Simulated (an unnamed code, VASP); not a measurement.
**Two plane-wave programs on BPt**

```
B Pt
1.0
     2.13473   -2.63632    0.00023
     2.13473    2.63632    0.00023
    -1.01587    0.00000    4.17221
B Pt
2 2
Direct
  0.87462 0.47397 0.67420
  0.52603 0.12538 0.32580
  0.09761 0.49821 0.20417
  0.50179 0.90239 0.79583
```

Alike in both runs: functional PBE; k mesh 14 × 14 × 12; occupations fermi-dirac, width 0.15 eV; no spin polarisation.

The unnamed code relaxed the structure, and its values are those at the end. VASP's run is a single point on that final structure, the one shown.

```csv
,VASP,unnamed code
version,VASP 6.6.1,unnamed code
potentials or method,"VASP PAW PBE potentials, release 64 (B, Pt)","scalar-relativistic, plane waves, PAW"
plane-wave cutoff (eV),500,420
valence electrons in the cell,26,42
```

The unnamed code gave:

| Item | Value |
| --- | --- |
| gap on the k mesh at the Fermi level (eV) | none |
| pressure (GPa) | 0.0 |
| rms of the force components (eV/Å) | 0.000 |

Question: Estimate VASP's values.

Answer: gap on the k mesh at the Fermi level (eV): none; pressure (GPa): -0.2; rms of the force components (eV/Å): 0.007.

A gap of «none» marks a metal or a gap that the smearing closes. VASP's potentials hold 26 valence electrons a cell and the unnamed code's 42, so a difference there can come from the potentials and not from the codes.

Spin-orbit coupling is off throughout.

Time and hardware:

|  | unnamed code | VASP |
| --- | --- | --- |
| wall time | 225 s | not given |
| run on | 1 thread | 1 core |
| processor | Intel Xeon 6975P-C (Granite Rapids) | virtual AMD Turin |
| launch command | `dft run input.yaml --threads 1 --pin off --max-ram 2560MiB --backend cpu --events-out ev --progress --plain --runs-dir out` | `mpirun -np 1 vasp_std > vasp.out` |

Each time is that of a single run on a shared host, so it is rough. The unnamed code's time covers its whole relaxation, of 7 steps. The unnamed code was a development build. These times show the scale of the cost.
